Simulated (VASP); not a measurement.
Input of a VASP 6.6.1 run:

The input INCAR:

```
  ALGO = Normal
  EDIFF = 1E-6
  ENCUT = 500
  GGA = PE
  GGA_COMPAT = F
  ISIF = 2
  ISMEAR = 0
  LASPH = T
  LCHARG = F
  LREAL = F
  LWAVE = F
  NBANDS = 43
  NELM = 120
  PREC = Accurate
  SIGMA = 0.2
```

KPOINTS

```
k-points
0
Gamma
  3 3 3
```

File POSCAR:

```
YTl4P
1.0
    6.3189831517     -0.0000000028      0.0000000000
   -3.1594915734      5.4723999369      0.0000000000
    0.0000000000      0.0000000000      5.0780824504
Y Tl P
1 4 1
Direct
    0.0000000000      0.0000000000      0.0000000000
    0.6666666667      0.3333333333      0.0000000000
    1.0055049724      0.5027524862      0.5000000000
    0.4972475138      0.5027524862      0.5000000000
    0.4972475138     -0.0055049724      0.5000000000
    0.3333333333      0.6666666667      0.0000000000
```

Potentials or basis: VASP PAW PBE potentials, release 64 (Y_sv, Tl_d, P).

Run with:

```console
$ cat potpaw_PBE.64/Y_sv/POTCAR potpaw_PBE.64/Tl_d/POTCAR potpaw_PBE.64/P/POTCAR > POTCAR
$ mpirun -np 1 vasp_std > vasp.out
```

Task: Estimate the band gap on the k mesh.

Result: Zero (bands 34 and 35 overlap by 1.10 eV).

Task: What does it give for the pressure?

Result: 0.0 GPa.

Forces in eV/Å, atoms in the order of the input:
```
Y    0.000  0.000  0.000
Tl   0.000  0.000  0.000
Tl  -0.003 -0.001  0.000
Tl   0.003 -0.001  0.000
Tl   0.000  0.003  0.000
P    0.000  0.000  0.000
```

Caveat: the k points lie up to 0.41 Å⁻¹ apart, too coarse for converged energies and pressures of a metal; spin-orbit coupling is left out, which moves the levels of the heavy elements.

Timing: the PBE single point behind this (6 atoms in its input) took 1.8 min of wall time on one MPI rank of Intel Xeon 8259CL. The host was shared, so the time is rough.
